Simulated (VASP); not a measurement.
A run of VASP 6.6.1 is set up as follows.

The input INCAR:

```
SYSTEM = NaCl
PREC = Accurate ; ENCUT = 500
EDIFF = 1E-6 ; ISMEAR = 0
SIGMA = 0.02 ; LREAL = .False.
LASPH = .True. ; NELM = 120
ALGO = Normal ; ISIF = 2
LWAVE = .False. ; LCHARG = .False.
GGA = PS ; IVDW = 12
NBANDS = 14 ; GGA_COMPAT = .False.
```

KPOINTS

```
Automatic mesh
0
Gamma
  12 12 12
  0 0 0
```

The input POSCAR:

```
NaCl
1.0
    0.0000000000      2.4106486504      2.4106486504
    2.4106486504      0.0000000000      2.4106486504
    2.4106486504      2.4106486504      0.0000000000
Na Cl
1 1
Direct
    0.0000000000      0.0000000000      0.0000000000
    0.5000000000      0.5000000000      0.5000000000
```

Potentials or basis: VASP PAW PBE potentials, release 64 (Na_pv, Cl).

Command:

```console
$ cat potpaw_PBE.64/Na_pv/POTCAR potpaw_PBE.64/Cl/POTCAR > POTCAR
$ mpirun -np 1 vasp_std > vasp.out
```

(1) Estimate the dispersion energy per atom.

(2) What does it give for the band gap on the k mesh?

(3) Estimate the pressure.

## Answers

(1) -0.311 eV.

(2) 6.82 eV (least direct gap 7.45 eV).

(3) 30.5 GPa.

Caveat: the cell stands under pressure; the PAW data sets were made with another functional, which shifts forces and pressure a little.

The PBEsol+D3(BJ) single point behind this (2 atoms in its input) took 23 s on one MPI rank of Intel Xeon 8481C. The host was shared with other jobs, which can slow a run.
